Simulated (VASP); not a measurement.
# GdRe (Pm-3m) in VASP: single point with PBE

Aim: the single point of GdRe with PBE.

Program: VASP 6.6.1. These are calculated values, not measurements. Logs are shortened: lines on timing, memory, paths and dates and some standing lists are left out, and cuts for length are marked.

**1. The cell of the first run**

It takes space group Pm-3m (No. 221, cubic). The conventional cell has a = 3.483 Å, b = 3.483 Å, c = 3.483 Å, α = 90.00°, β = 90.00°, γ = 90.00°. Gd (site symmetry m-3m) has 8 Re at 3.02 Å and 6 Gd at 3.48 Å within 4.0 Å. Within 4.0 Å of Re (site symmetry m-3m) lie 8 Gd at 3.02 Å and 6 Re at 3.48 Å.

**2. Single point, PBE, collinear spin, ferromagnetic start (21.12 Å³/atom)**

Contents of INCAR:

```
SYSTEM = GdRe
ALGO = All
EDIFF = 1E-6
ENCUT = 690
GGA = PE
GGA_COMPAT = .False.
ISEARCH = 1
ISIF = 2
ISMEAR = 0
ISPIN = 2
KPAR = 4
LASPH = .True.
LCHARG = .False.
LMAXMIX = 6
LORBIT = 11
LREAL = .False.
LWAVE = .False.
MAGMOM = 7.61 0
NBANDS = 24
NELM = 300
PREC = Accurate
SIGMA = 0.05
```

Contents of KPOINTS:

```
k-points
0
Gamma
  10 10 10
  0 0 0
```

Contents of POSCAR:

```
GdRe
1.0
    3.4828186842      0.0000000000      0.0000000000
    0.0000000000      3.4828186842      0.0000000000
    0.0000000000      0.0000000000      3.4828186842
Gd Re
1 1
Direct
    0.0000000000      0.0000000000      0.0000000000
    0.5000000000      0.5000000000      0.5000000000
```

Potentials or basis: VASP PAW PBE potentials, release 64 (Gd, Re).

The run is started by

```bash
$ cat potpaw_PBE.64/Gd/POTCAR potpaw_PBE.64/Re/POTCAR > POTCAR
$ mpirun -np 4 vasp_std > vasp.out
```

OUTCAR:

```text
SYSTEM = GdRe
   EDIFF = 1E-6
   ENCUT = 690
   GGA = PE
   ISIF = 2
   ISMEAR = 0
   ISPIN = 2
   LASPH = .True.
   LORBIT = 11
   LREAL = .False.
   NELM = 300
   PREC = Accurate

 ion  position               nearest neighbor table
   1  0.000  0.000  0.000-   2 3.02   2 3.02   2 3.02   2 3.02   2 3.02   2 3.02   2 3.02   2 3.02

   2  0.500  0.500  0.500-   1 3.02   1 3.02   1 3.02   1 3.02   1 3.02   1 3.02   1 3.02   1 3.02

  LATTYP: Found a simple cubic cell.
 ALAT       =     3.4828186842

  Lattice vectors:

 A1 = (   3.4828186842,   0.0000000000,   0.0000000000)
 A2 = (   0.0000000000,   3.4828186842,   0.0000000000)
 A3 = (   0.0000000000,   0.0000000000,   3.4828186842)

Analysis of symmetry for initial positions (statically):
=====================================================================
 Subroutine PRICEL returns:
 Original cell was already a primitive cell.

 Routine SETGRP: Setting up the symmetry group for a
 simple cubic supercell.

 Subroutine GETGRP returns: Found 48 space group operations
 (whereof 48 operations were pure point group operations)
 out of a pool of 48 trial point group operations.

The static configuration has the point symmetry O_h .

Analysis of symmetry for dynamics (positions and initial velocities):
=====================================================================
 Subroutine PRICEL returns:
 Original cell was already a primitive cell.

 Routine SETGRP: Setting up the symmetry group for a
 simple cubic supercell.

 Subroutine GETGRP returns: Found 48 space group operations
 (whereof 48 operations were pure point group operations)
 out of a pool of 48 trial point group operations.

The dynamic configuration has the point symmetry O_h .

Analysis of structural, dynamic, and magnetic symmetry:
=====================================================================
 Subroutine PRICEL returns:
 Original cell was already a primitive cell.

 Routine SETGRP: Setting up the symmetry group for a
 simple cubic supercell.

 Subroutine GETGRP returns: Found 48 space group operations
 (whereof 48 operations were pure point group operations)
 out of a pool of 48 trial point group operations.

The overall configuration has the point symmetry O_h .

 Subroutine INISYM returns: Found 48 space group operations
 (whereof 48 operations are pure point group operations),
 and found     1 'primitive' translations

[... 111 lines left out ...]
   IALGO  =     58    algorithm
   IMIX   =      4    mixing-type and parameters
     AMIX     =   0.40;   BMIX     =  1.00
     AMIX_MAG =   1.60;   BMIX_MAG =  1.00
  volume/ion in A,a.u.               =      21.12       142.55
  Fermi-wavevector in a.u.,A,eV,Ry     =   1.374434  2.597304 25.702351  1.889070
  Thomas-Fermi vector in A             =   2.499861
   LORBIT       =     11    0 simple, 1 ext, 2 COOP (PROOUT), +10 PAW based schemes
   GGA     = PE    functional components
   LHFCALC =     F    Hartree Fock is set to
   AEXX    =    0.0000 exact exchange contribution
   IVDW    =     0    specifies the selected vdW correction
   LEPSILON=     F    determine dielectric tensor
   LRPA    =     F    only Hartree local field effects (RPA)
 spin polarized calculation
 Gauss-broadening in eV      SIGMA  =   0.05
  energy-cutoff  :      690.00
  volume of cell :       42.25
 maximum number of plane-waves:      1771
 NGX is ok and might be reduce to    30

 number of electron      25.0000002 magnetization       6.2629241

 Free energy of the ion-electron system (eV)
  ---------------------------------------------------
  ext. energy  EPLUGINS =         0.00000000
  ---------------------------------------------------
  free energy    TOTEN  =       -22.98217290 eV

  energy without entropy =      -22.97784345  energy(sigma->0) =      -22.98000817

 E-fermi :   4.4167     XC(G=0): -11.9308

 val. band max:        4.4019481583   @ k =   0.2000   0.0000   0.0000
 cond. band min:       4.4254374882   @ k =   0.2000   0.2000   0.0000
 fundamental gap:      0.0234893299
 Fermi energy:         4.4166980150

 spin component 1

 k-point     1 :       0.0000    0.0000    0.0000
  band No.  band energies     occupation
      1     -39.2538      1.00000
      2     -16.4755      1.00000
      3     -16.4755      1.00000
      4     -16.4755      1.00000
      5      -1.7320      1.00000
      6       1.1099      1.00000
[... 637 lines left out ...]
     23      12.2968      0.00000
     24      16.5468      0.00000

 [... further k-points ...]

 spin component 2

 k-point     1 :       0.0000    0.0000    0.0000
  band No.  band energies     occupation
      1     -36.1567      1.00000
      2     -14.2829      1.00000
      3     -14.2829      1.00000
      4     -14.2829      1.00000
      5      -1.6123      1.00000
      6       1.2951      1.00000
[... 637 lines left out ...]
     23      13.0986      0.00000
     24      17.0477      0.00000

 [... further k-points ...]
[... 5 lines left out ...]
  --------------------------------------------------------------------------------------
  -------------------------------------------------------------------------------------
  Total       -0.5367923     -0.5367923     -0.5367923      0.0000000     -0.0000000     -0.0000000
  in kB      -20.3574906    -20.3574906    -20.3574906      0.0000000     -0.0000000     -0.0000000
  external PRESSURE =     -20.3574906 kB  Pullay stress =       0.0000000 kB

 VOLUME and BASIS-vectors are now :
 -----------------------------------------------------------------------------
  energy-cutoff  :      690.00
  volume of cell :       42.25
      direct lattice vectors                 reciprocal lattice vectors
     3.482818684  0.000000000  0.000000000     0.287123761  0.000000000  0.000000000
     0.000000000  3.482818684  0.000000000     0.000000000  0.287123761  0.000000000
     0.000000000  0.000000000  3.482818684     0.000000000  0.000000000  0.287123761

 POSITION                                       TOTAL-FORCE (eV/Angst)
 -----------------------------------------------------------------------------------
      0.00000      0.00000      0.00000         0.000000      0.000000      0.000000
      1.74141      1.74141      1.74141         0.000000      0.000000      0.000000
 -----------------------------------------------------------------------------------
    total drift:                                0.000000     -0.000000     -0.000000

  FREE ENERGIE OF THE ION-ELECTRON SYSTEM (eV)
  ---------------------------------------------------
  free  energy   TOTEN  =       -22.9821728963 eV

  energy  without entropy=      -22.9778447300  energy(sigma->0) =      -22.98000881

 total charge

# of ion       s       p       d       f       tot
--------------------------------------------------
    1        2.066   5.598   0.679   6.997  15.340
    2        0.599   0.255   4.848   0.000   5.702
--------------------------------------------------
tot          2.665   5.853   5.527   6.997  21.042

 magnetization (x)

# of ion       s       p       d       f       tot
--------------------------------------------------
    1        0.004  -0.079   0.092   6.753   6.770
    2       -0.025   0.010  -0.720   0.000  -0.735
--------------------------------------------------
tot         -0.021  -0.070  -0.627   6.753   6.035
```

It took 1.8 min on 4 MPI ranks of Intel Xeon 6975P-C (Granite Rapids), shared host; peak memory 0.44 GiB.

Results:

* Free energy: -22.9822 eV
* Pressure: -2.0 GPa
* Net moment: 6.26 μB per cell
* Site moments: Gd +6.77; Re -0.73 μB
* Valence electrons inside the program's atomic spheres: Gd 15.34; Re 5.70

Levels at points of the mesh, in eV from the Fermi level:
Spin up:
```tsv
k point	band 12	band 13	band 14	band 15	band 16	band 17	band 18	band 19
(0.00, 0.00, 0.00)	-3.23	-3.12	-3.12	0.32	0.32	0.32	3.83	3.83
(0.50, 0.00, 0.00)	-2.65	-2.09	-1.21	0.41	0.41	0.70	1.23	2.34
(0.50, 0.50, 0.00)	-3.20	-2.89	-1.25	-1.25	1.97	2.01	2.56	2.56
(0.50, 0.50, 0.50)	-0.66	-0.66	-0.66	-0.63	-0.63	-0.63	2.09	2.09
```
Spin down:
```csv
k point,band 6,band 7,band 8,band 9,band 10,band 11,band 12,band 13
"(0.00, 0.00, 0.00)",-3.12,-3.12,-0.08,-0.08,-0.08,1.96,1.96,1.96
"(0.50, 0.00, 0.00)",-2.04,-1.71,-0.40,-0.40,0.10,1.31,1.44,2.15
"(0.50, 0.50, 0.00)",-2.92,-1.50,-1.50,1.63,1.65,1.65,1.70,1.97
"(0.50, 0.50, 0.50)",-0.89,-0.89,-0.32,-0.32,-0.32,1.23,1.71,1.71
```

Caveat: spin-orbit coupling is left out, which moves the levels of the heavy elements; semilocal functionals describe open f shells poorly, which spoils levels, moments and volumes.
